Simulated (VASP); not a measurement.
# Mg2Ga2O3 (P6/mmm) in VASP: a series of runs

The runs below take Mg2Ga2O3 through relaxation of cell and atoms, with PBE.

Everything below comes from runs of VASP 6.6.1. Logs are shortened: lines on timing, memory, paths and dates and some standing lists are left out, and cuts for length are marked.

### 1 The cell of the first run

Symmetry: P6/mmm, No. 191, hexagonal system. The conventional cell has a = 5.150 Å, b = 5.150 Å, c = 5.276 Å, α = 90.00°, β = 90.00°, γ = 120.00°. Within 2.0 Å of Mg (site symmetry -6m2) lie 3 O at 1.49 Å. Within 3.1 Å of Ga (site symmetry 6mm) lie 2 Ga at 2.26 to 3.02 Å and 6 O at 2.98 Å. O (site symmetry mmm) has 2 Mg at 1.49 Å within 2.0 Å.

The cell was generated, and may not be a known phase.

### 2 Relaxation of cell and atoms, PBE

File INCAR:

```
ALGO = Normal ; EDIFF = 1E-7
EDIFFG = -0.08 ; ENCUT = 600
GGA = PE ; GGA_COMPAT = F
IBRION = 2 ; ISIF = 3
ISMEAR = 0 ; LASPH = T
LCHARG = F ; LREAL = F
LWAVE = F ; NELM = 120
NELMIN = 4 ; NSW = 36
PREC = Accurate ; SIGMA = 0.15
```

File KPOINTS:

```
k-points
0
Gamma
  3 3 2
```

File POSCAR:

```
Mg2Ga2O3
1.0
    5.1499102700      0.0000000000      0.0000000000
   -2.5749551300      4.4599531200      0.0000000000
    0.0000000000      0.0000000000      5.2755589800
Mg Ga O
2 2 3
Direct
    0.3333333300      0.6666666700      0.5000000000
    0.6666666700      0.3333333300      0.5000000000
    0.0000000000      0.0000000000      0.2140669500
    0.0000000000      0.0000000000      0.7859330500
    0.5000000000      0.0000000000      0.5000000000
    0.0000000000      0.5000000000      0.5000000000
    0.5000000000      0.5000000000      0.5000000000
```

Potentials or basis: VASP PAW PBE potentials, release 64 (Mg, Ga_d, O).

On the command line:

```console
$ cat potpaw_PBE.64/Mg/POTCAR potpaw_PBE.64/Ga_d/POTCAR potpaw_PBE.64/O/POTCAR > POTCAR
$ mpirun -np 1 vasp_std > vasp.out
```

OUTCAR:

```text
EDIFF = 1E-7
   EDIFFG = -0.08
   ENCUT = 600
   GGA = PE
   IBRION = 2
   ISIF = 3
   ISMEAR = 0
   LASPH = T
   LREAL = F
   NELM = 120
   NELMIN = 4
   NSW = 36
   PREC = Accurate

 ion  position               nearest neighbor table
   1  0.333  0.667  0.500-   5 1.49   6 1.49   7 1.49   2 2.97   2 2.97   2 2.97
   2  0.667  0.333  0.500-   5 1.49   6 1.49   7 1.49   1 2.97   1 2.97   1 2.97
   3  0.000  0.000  0.214-   4 2.26
   4  0.000  0.000  0.786-   3 2.26
   5  0.500  0.000  0.500-   1 1.49   2 1.49
   6  0.000  0.500  0.500-   1 1.49   2 1.49
   7  0.500  0.500  0.500-   1 1.49   2 1.49

  LATTYP: Found a hexagonal cell.
 ALAT       =     5.1499102700
 C/A-ratio  =     1.0243982329

  Lattice vectors:

 A1 = (   5.1499102700,   0.0000000000,   0.0000000000)
 A2 = (  -2.5749551300,   4.4599531200,   0.0000000000)
 A3 = (   0.0000000000,   0.0000000000,   5.2755589800)

Analysis of symmetry for initial positions (statically):
=====================================================================
 Subroutine PRICEL returns:
 Original cell was already a primitive cell.

 Routine SETGRP: Setting up the symmetry group for a
 hexagonal supercell.

 Subroutine GETGRP returns: Found 24 space group operations
 (whereof 24 operations were pure point group operations)
 out of a pool of 24 trial point group operations.

The static configuration has the point symmetry D_6h.

Analysis of symmetry for dynamics (positions and initial velocities):
=====================================================================
 Subroutine PRICEL returns:
 Original cell was already a primitive cell.

 Routine SETGRP: Setting up the symmetry group for a
 hexagonal supercell.

 Subroutine GETGRP returns: Found 24 space group operations
 (whereof 24 operations were pure point group operations)
 out of a pool of 24 trial point group operations.

The dynamic configuration has the point symmetry D_6h.

 Subroutine INISYM returns: Found 24 space group operations
 (whereof 24 operations are pure point group operations),
 and found     1 'primitive' translations

----------------------------------------------------------------------------------------

                                     Primitive cell

  volume of cell :     121.1709

  direct lattice vectors                    reciprocal lattice vectors
     5.149910270  0.000000000  0.000000000     0.194178141  0.112108801  0.000000000
    -2.574955130  4.459953120  0.000000000     0.000000000  0.224217603  0.000000000
     0.000000000  0.000000000  5.275558980     0.000000000  0.000000000  0.189553373

  length of vectors
     5.149910270  5.149910267  5.275558980     0.224217603  0.224217603  0.189553373

  position of ions in fractional coordinates (direct lattice)
     0.333333330  0.666666670  0.500000000
     0.666666670  0.333333330  0.500000000
     0.000000000  0.000000000  0.214066950
     0.000000000  0.000000000  0.785933050
     0.500000000  0.000000000  0.500000000
     0.000000000  0.500000000  0.500000000
     0.500000000  0.500000000  0.500000000

  ion indices of the primitive-cell ions
   primitive index   ion index
                 1           1
                 2           2
                 3           3
                 4           4
                 5           5
                 6           6
                 7           7

----------------------------------------------------------------------------------------

 KPOINTS: k-points

Automatic generation of k-mesh.
 Grid dimensions read from file:
 generate k-points for:    3    3    2

 Generating k-lattice:

  Cartesian coordinates                     Fractional coordinates (reciprocal lattice)
     0.064726047  0.037369600  0.000000000     0.333333333 -0.000000000  0.000000000
     0.000000000  0.074739201  0.000000000     0.000000000  0.333333333  0.000000000
     0.000000000  0.000000000  0.094776687     0.000000000  0.000000000  0.500000000

  Length of vectors
     0.074739201  0.074739201  0.094776687

  Shift w.r.t. Gamma in fractional coordinates (k-lattice)
     0.000000000  0.000000000  0.000000000

 Subroutine IBZKPT returns following result:
 ===========================================

 Found      6 irreducible k-points:

 Following reciprocal coordinates:
            Coordinates               Weight
  0.000000  0.000000  0.000000      1.000000
  0.333333  0.000000  0.000000      6.000000
  0.333333  0.333333  0.000000      2.000000
  0.000000  0.000000  0.500000      1.000000
  0.333333  0.000000  0.500000      6.000000
  0.333333  0.333333  0.500000      2.000000
   k-points           NKPTS =      6   k-points in BZ     NKDIM =      6   number of bands    NBANDS=     28
   number of dos      NEDOS =    301   number of ions     NIONS =      7
   total plane-waves  NPLWV =  74088
   dimension x,y,z NGX =    42 NGY =   42 NGZ =   42
   dimension x,y,z NGXF=    84 NGYF=   84 NGZF=   84
   ions per type =               2   2   3
   NGX,Y,Z   is equivalent  to a cutoff of  13.56, 13.56, 13.24 a.u.
   NGXF,Y,Z  is equivalent  to a cutoff of  27.12, 27.12, 26.47 a.u.
 SYSTEM =  unknown system
   PREC   = accura    normal or accurate (medium, high low for compatibility)
   ISTART =      0    job   : 0-new  1-cont  2-samecut
   ICHARG =      2    charge: 1-file 2-atom 10-const
   ISPIN  =      1    spin polarized calculation?
   LNONCOLLINEAR =      F non collinear calculations
   LSORBIT =      F    spin-orbit coupling
   LASPH  =      T    aspherical Exc in radial PAW
   ENCUT  =  600.0 eV  44.10 Ry    6.64 a.u.  10.29 10.29 10.54*2*pi/ulx,y,z
   NELM   =    120;   NELMIN=  4; NELMDL= -5     # of ELM steps
   EDIFF  = 0.1E-06   stopping-criterion for ELM
   LREAL  =      F    real-space projection
   EDIFFG = -.8E-01   stopping-criterion for IOM
   NSW    =     36    number of steps for IOM
   IBRION =      2    ionic relax: 0-MD 1-quasi-New 2-CG
   NFREE  =      1    steps in history (QN), initial steepest desc. (CG)
   ISIF   =      3    stress and relaxation
   ISYM   =      2    0-nonsym 1-usesym 2-fastsym
   POTIM  = 0.5000    time-step for ionic-motion
   TEBEG  =    0.0;   TEEND  =   0.0 temperature during run
   PSTRESS=    0.0 pullay stress
   NELECT =      48.0000    total number of electrons
   NUPDOWN=      -1.0000    fix difference up-down
   EMIN   =  10.00;   EMAX   =-10.00  energy-range for DOS
   EFERMI =   0.00;   METHOD = LEGACY
   ISMEAR =     0;   SIGMA  =   0.15  broadening in eV -4-tet -1-fermi 0-gaus
   EFERMI_NEDOS =   21; number of points for ismear=-14 and -15
   IALGO  =     38    algorithm
   IMIX   =      4    mixing-type and parameters
     AMIX     =   0.40;   BMIX     =  1.00
     AMIX_MAG =   1.60;   BMIX_MAG =  1.00
  volume/ion in A,a.u.               =      17.31       116.81
  Fermi-wavevector in a.u.,A,eV,Ry     =   1.202327  2.272068 19.668434  1.445589
  Thomas-Fermi vector in A             =   2.338111
   LORBIT       =      0    0 simple, 1 ext, 2 COOP (PROOUT), +10 PAW based schemes
   GGA     = PE    functional components
   LHFCALC =     F    Hartree Fock is set to
   AEXX    =    0.0000 exact exchange contribution
   IVDW    =     0    specifies the selected vdW correction
   LEPSILON=     F    determine dielectric tensor
   LRPA    =     F    only Hartree local field effects (RPA)
 conjugate gradient relaxation of ions
 non-spin polarized calculation
 Gauss-broadening in eV      SIGMA  =   0.15
  energy-cutoff  :      600.00
  volume of cell :      121.17
 maximum number of plane-waves:      4083
 NGX is ok and might be reduce to    42

--------------------------------------- Ionic step        1  -------------------------------------------

 number of electron      48.0000005 magnetization

 Free energy of the ion-electron system (eV)
  ---------------------------------------------------
  ext. energy  EPLUGINS =         0.00000000
  ---------------------------------------------------
  free energy    TOTEN  =       -15.27000280 eV

  energy without entropy =      -15.25083833  energy(sigma->0) =      -15.26042057

 E-fermi :   1.5212     XC(G=0):  -8.4797

 val. band max:        1.4510400965   @ k =   0.0000   0.0000   0.5000
 cond. band min:       1.6317360892   @ k =   0.0000   0.0000   0.0000
 fundamental gap:      0.1806959927
 Fermi energy:         1.5211995579

 k-point     1 :       0.0000    0.0000    0.0000
  band No.  band energies     occupation
      1     -15.5948      2.00000
      2     -14.2808      2.00000
      3     -14.2808      2.00000
      4     -14.0161      2.00000
      5     -13.7083      2.00000
      6     -13.7083      2.00000
[... 291 lines left out ...]
  FREE ENERGIE OF THE ION-ELECTRON SYSTEM (eV)
  ---------------------------------------------------
  free  energy   TOTEN  =       -29.6458345571 eV

  energy  without entropy=      -29.5762968357  energy(sigma->0) =      -29.61106570

[... ionic steps 4 to 9 ...]

--------------------------------------- Ionic step       10  -------------------------------------------

 number of electron      47.9999965 magnetization

------------------------ aborting loop because EDIFF is reached ----------------------------------------

  FORCE on cell =-STRESS in cart. coord.  units (eV):
  Direction    XX          YY          ZZ          XY          YZ          ZX
  --------------------------------------------------------------------------------------
  -------------------------------------------------------------------------------------
  Total       -0.5999193     -0.5999193      0.1630318     -0.0000000     -0.0000000      0.0000000
  in kB       -4.8401559     -4.8401559      1.3153425     -0.0000000     -0.0000000      0.0000000
  external PRESSURE =      -2.7883231 kB  Pullay stress =       0.0000000 kB
[... 67 lines left out ...]
  energy  without entropy=      -29.9854474299  energy(sigma->0) =      -30.01599741

--------------------------------------- Ionic step       12  -------------------------------------------

 number of electron      47.9999973 magnetization

 Free energy of the ion-electron system (eV)
  ---------------------------------------------------
  ext. energy  EPLUGINS =         0.00000000
  ---------------------------------------------------
  free energy    TOTEN  =       -30.04699456 eV

  energy without entropy =      -29.98486852  energy(sigma->0) =      -30.01593154

 E-fermi :  -1.3734     XC(G=0):  -6.6270

 val. band max:       -1.4951056743   @ k =   0.3333   0.0000   0.5000
 cond. band min:      -1.3433002286   @ k =   0.3333   0.0000   0.0000
 fundamental gap:      0.1518054457
 Fermi energy:        -1.3733895729

 k-point     1 :       0.0000    0.0000    0.0000
  band No.  band energies     occupation
      1     -16.8923      2.00000
      2     -16.4995      2.00000
      3     -16.4995      2.00000
      4     -16.0498      2.00000
      5     -15.9405      2.00000
      6     -15.9405      2.00000
[... 209 lines left out ...]
  FREE ENERGIE OF THE ION-ELECTRON SYSTEM (eV)
  ---------------------------------------------------
  free  energy   TOTEN  =       -30.0469945561 eV

  energy  without entropy=      -29.9848685239  energy(sigma->0) =      -30.01593154

 reached required accuracy - stopping structural energy minimisation
```

It took 7.3 min on 1 thread of Intel Xeon 8481C, shared host; peak memory 0.28 GiB.

What came out:

```
Free energy                           : -30.0470 eV
Relaxed volume                        : 28.35 Å³/atom
Relaxed cell                          : a = 6.334 Å, b = 6.334 Å, c = 5.711 Å, α = 90.00°, β = 90.00°, γ = 120.00°
Space group after relaxing (to 0.1 Å) : P6/mmm (No. 191)
Energy gained by relaxing             : 2111.0 meV/atom
Ionic steps                           : 12
Pressure after relaxing               : 0.0 GPa
Largest force after relaxing          : 0.068 eV/Å
Band gap on the k mesh                : zero (bands 24 and 25 overlap by 0.11 eV)
```

Forces in eV/Å, atoms in the order of the input:
```
Mg   0.000  0.000  0.000
Mg   0.000  0.000  0.000
Ga   0.000  0.000  0.068
Ga   0.000  0.000 -0.068
O    0.000  0.000  0.000
O    0.000  0.000  0.000
O    0.000  0.000  0.000
```

Step by step:
| step | energy change (eV) | largest force (eV/Å) | pressure (GPa) | volume (Å³) |
| --- | --- | --- | --- | --- |
| 1 | 0.0000 | 5.1235 | 71.37 | 121.17 |
| 2 | -5.9087 | 0.3842 | -14.20 | 298.20 |
| 3 | -14.3758 | 1.7550 | -1.69 | 196.03 |
| 4 | -14.4197 | 1.8455 | -0.70 | 192.41 |
| 5 | -14.4307 | 1.9360 | 0.36 | 188.91 |
| 6 | -14.6962 | 0.6954 | 0.31 | 191.20 |
| 7 | -14.7613 | 0.1822 | 0.55 | 193.37 |
| 8 | -14.7615 | 0.1456 | 0.54 | 193.27 |
| 9 | -14.7727 | 0.0429 | 0.09 | 196.12 |
| 10 | -14.7750 | 0.0384 | -0.28 | 198.58 |
| 11 | -14.7765 | 0.0824 | 0.09 | 198.38 |
| 12 | -14.7770 | 0.0684 | -0.03 | 198.45 |

Final structure:
```cif
data_structure
_symmetry_space_group_name_H-M 'P 1'
_symmetry_Int_Tables_number 1
_cell_length_a 6.3343
_cell_length_b 6.3343
_cell_length_c 5.7111
_cell_angle_alpha 90.000
_cell_angle_beta 90.000
_cell_angle_gamma 120.000
_cell_volume 198.45
loop_
_atom_site_label
_atom_site_type_symbol
_atom_site_fract_x
_atom_site_fract_y
_atom_site_fract_z
_atom_site_occupancy
Mg1 Mg 0.33333 0.66667 0.50000 1
Mg2 Mg 0.66667 0.33333 0.50000 1
Ga1 Ga 0.00000 0.00000 0.26453 1
Ga2 Ga 0.00000 0.00000 0.73547 1
O1 O 0.50000 0.00000 0.50000 1
O2 O 0.00000 0.50000 0.50000 1
O3 O 0.50000 0.50000 0.50000 1
```

Levels at points of the mesh, in eV from the Fermi level:
| k point | band 21 | band 22 | band 23 | band 24 | band 25 | band 26 | band 27 | band 28 |
| --- | --- | --- | --- | --- | --- | --- | --- | --- |
| (0.00, 0.00, 0.00) | -0.46 | -0.32 | -0.32 | -0.30 | 0.14 | 2.58 | 2.58 | 4.01 |
| (0.00, 0.00, 0.50) | -0.70 | -0.36 | -0.36 | 0.14 | 2.73 | 2.73 | 3.72 | 3.72 |

Caveat: the k points lie up to 0.55 Å⁻¹ apart in the final cell; the volume moved by over 15 % at a fixed basis, so the end points are rough; the relaxation stopped at a loose force limit of 0.08 eV/Å, so its end isn't a converged minimum.

### 3 Relaxation of cell and atoms, PBE

This run uses another cell than the first one, of 15.58 Å³/atom.

File INCAR:

```
SYSTEM = Mg2Ga2O3
PREC = Accurate
ENCUT = 600
EDIFF = 1E-7
ISMEAR = 0
SIGMA = 0.15
LREAL = .False.
LASPH = .True.
NELM = 120
ALGO = Normal
ISIF = 3
LWAVE = .False.
LCHARG = .False.
GGA = PE
IBRION = 2
NSW = 36
EDIFFG = -0.08
GGA_COMPAT = .False.
NELMIN = 4
```

File KPOINTS:

```
regular mesh
0
Gamma
  3 3 3
  0 0 0
```

File POSCAR:

```
Mg2Ga2O3
1.0
    5.0112897200      0.0000000000      0.0000000000
   -2.5056448600      4.3399042000      0.0000000000
    0.0000000000      0.0000000000      5.0137296000
Mg Ga O
2 2 3
Direct
    0.0000000000      0.0000000000      0.5000000000
    0.0000000000      0.0000000000      0.0000000000
    0.3333333300      0.6666666700      0.0000000000
    0.6666666700      0.3333333300      0.0000000000
    0.5000000000      0.0000000000      0.0000000000
    0.0000000000      0.5000000000      0.0000000000
    0.5000000000      0.5000000000      0.0000000000
```

Potentials or basis: VASP PAW PBE potentials, release 64 (Mg, Ga_d, O).

On the command line:

```console
$ cat potpaw_PBE.64/Mg/POTCAR potpaw_PBE.64/Ga_d/POTCAR potpaw_PBE.64/O/POTCAR > POTCAR
$ mpirun -np 1 vasp_std > vasp.out
```

It took 5.9 min on 1 thread of Intel Xeon (Emerald Rapids), shared host; peak memory 0.26 GiB.

Results (log left out):

- Free energy: -28.3632 eV
- Relaxed volume: 27.22 Å³/atom
- Relaxed cell: a = 6.191 Å, b = 6.191 Å, c = 5.739 Å, α = 90.00°, β = 90.00°, γ = 120.00°
- Space group after relaxing (to 0.1 Å): P6/mmm (No. 191)
- Energy gained by relaxing: 2497.1 meV/atom
- Ionic steps: 12
- Pressure after relaxing: 0.0 GPa
- Band gap on the k mesh: zero (bands 24 and 25 overlap by 0.34 eV)

The path:
| step | energy change (eV) | largest force (eV/Å) | pressure (GPa) | volume (Å³) |
| --- | --- | --- | --- | --- |
| 1 | 0.0000 | 0.0000 | 102.16 | 109.04 |
| 2 | 0.4366 | 0.0000 | -19.03 | 331.53 |
| 3 | -16.6918 | 0.0000 | -4.14 | 189.15 |
| 4 | -17.0120 | 0.0000 | -1.55 | 180.84 |
| 5 | -17.1338 | 0.0000 | 2.02 | 171.69 |
| 6 | -17.1330 | 0.0000 | 1.44 | 173.11 |
| 7 | -17.3442 | 0.0000 | 0.62 | 179.81 |
| 8 | -17.4721 | 0.0000 | -0.33 | 189.63 |
| 9 | -17.4761 | 0.0000 | -0.48 | 191.57 |
| 10 | -17.4761 | 0.0000 | -0.51 | 191.94 |
| 11 | -17.4762 | 0.0000 | 0.50 | 189.13 |
| 12 | -17.4794 | 0.0000 | 0.00 | 190.52 |

Final structure:
```
Mg Ga O
1.0
     6.19126    0.00000    0.00000
    -3.09563    5.36179    0.00000
     0.00000    0.00000    5.73922
Mg Ga O
2 2 3
Direct
  0.00000 0.00000 0.50000
  0.00000 0.00000 0.00000
  0.33333 0.66667 0.00000
  0.66667 0.33333 0.00000
  0.50000 0.00000 0.00000
  0.00000 0.50000 0.00000
  0.50000 0.50000 0.00000
```

Levels at points of the mesh, in eV from the Fermi level:
```tsv
k point	band 20	band 21	band 22	band 23	band 24	band 25	band 26	band 27	band 28
(0.00, 0.00, 0.00)	-3.79	-3.79	-3.55	-3.45	-0.44	0.74	1.38	2.20	2.20
```

Caveat: the k points lie up to 0.39 Å⁻¹ apart in the final cell; the volume moved by over 15 % at a fixed basis, so the end points are rough.

The gap in the log of VASP goes by the Fermi energy; the results here count the filled bands.